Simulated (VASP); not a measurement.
A run of VASP 6.6.1:

The input INCAR:

```
ALGO = Normal
EDIFF = 1E-6
ENCUT = 520
GGA = PE
ISIF = 2
ISMEAR = 0
LASPH = T
LCHARG = F
LREAL = F
LWAVE = F
NBANDS = 26
NELM = 100
PREC = Accurate
SIGMA = 0.01
```

File KPOINTS:

```
k-points
0
Gamma
  1 1 1
```

POSCAR

```
BiF3
1.0
   11.6500000000      0.0000000000      0.0000000000
    0.0000000000     12.0600000000      0.0000000000
    0.0000000000      0.0000000000     10.0100000000
Bi F
1 3
Direct
    0.4621261800      0.5000597000      0.5507812200
    0.6138437800      0.5000605300      0.4495504500
    0.3862660900      0.6269842500      0.4495504500
    0.3862678100      0.3731343300      0.4495504500
```

Potentials or basis: VASP PAW PBE potentials, release 64 (Bi_d, F).

Command:

```sh
$ cat potpaw_PBE.64/Bi_d/POTCAR potpaw_PBE.64/F/POTCAR > POTCAR
$ mpirun -np 1 vasp_gam > vasp.out
```

Hardware: 1 thread of Intel(R) Xeon(R) Platinum 8259CL CPU @ 2.50GHz (Skylake/Cascade Lake), with other jobs on the host.

Task: Estimate the wall time of this run.

Result: It took 2.1 min on 1 thread of Intel(R) Xeon(R) Platinum 8259CL CPU @ 2.50GHz (Skylake/Cascade Lake), with other jobs on the host, peak memory 1 GiB. Counts: scf iterations 22, k points 1.
